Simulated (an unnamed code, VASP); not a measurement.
# Two plane-wave programs on GeCl2

```xyz
3
Lattice="4.9744 0.0000 0.0000 -2.4872 4.3080 0.0000 0.0000 0.0000 4.7713" Properties=species:S:1:pos:R:3 pbc="T T T"
Ge    0.0000    0.0000    3.6711
Cl    0.0000    2.8720    3.6220
Cl    2.4872    1.4360    3.6220
```

Alike in both runs: task relaxation of cell and atoms; functional PBE; k mesh 12 × 12 × 10; occupations gaussian, width 0.1 eV; no spin polarisation.

|  | VASP | unnamed code |
| --- | --- | --- |
| version | VASP 6.6.1 | unnamed code |
| potentials or method | VASP PAW PBE potentials, release 64 (Ge_d, Cl), cutoff 600 eV | scalar-relativistic, plane waves, PAW |
| valence electrons in the cell | 28 | 28 |

VASP gave:

```
gap on the k mesh at the Fermi level, each at its own relaxed structure (eV) : 0.32
relaxed volume (Å³/atom)                                                     : 41.38
relaxed cell length with the largest relative difference (Å)                 : 5.778
```

Task: What did the unnamed code give for the same quantities?

Result: gap on the k mesh at the Fermi level, each at its own relaxed structure (eV): 0.43; relaxed volume (Å³/atom): 47.01; relaxed cell length with the largest relative difference (Å): 6.556.

One of these differences is far larger than is usual between the two programs; its cause wasn't traced. The unnamed code's warnings: xc potential rough in thin density.

Noted on VASP's run: the volume moved by over 15 %.

Cost of the runs:

|  | VASP | unnamed code |
| --- | --- | --- |
| wall time | not given | 166 s |
| run on | 1 core | 1 thread |
| processor | Intel Xeon Platinum 8259CL (Skylake/Cascade Lake) | AMD EPYC 9R45 (Zen 5) |
| launch command | `mpirun -np 1 vasp_std > vasp.out` | `dft run input.yaml --threads 1 --pin off --max-ram 2048MiB --backend cpu --events-out ev --progress --plain --runs-dir out` |

Each run was timed once on a host shared with other jobs, which can slow it. The unnamed code's time covers its whole relaxation, of 16 steps. The unnamed code was a development build. These times show the scale of the cost.
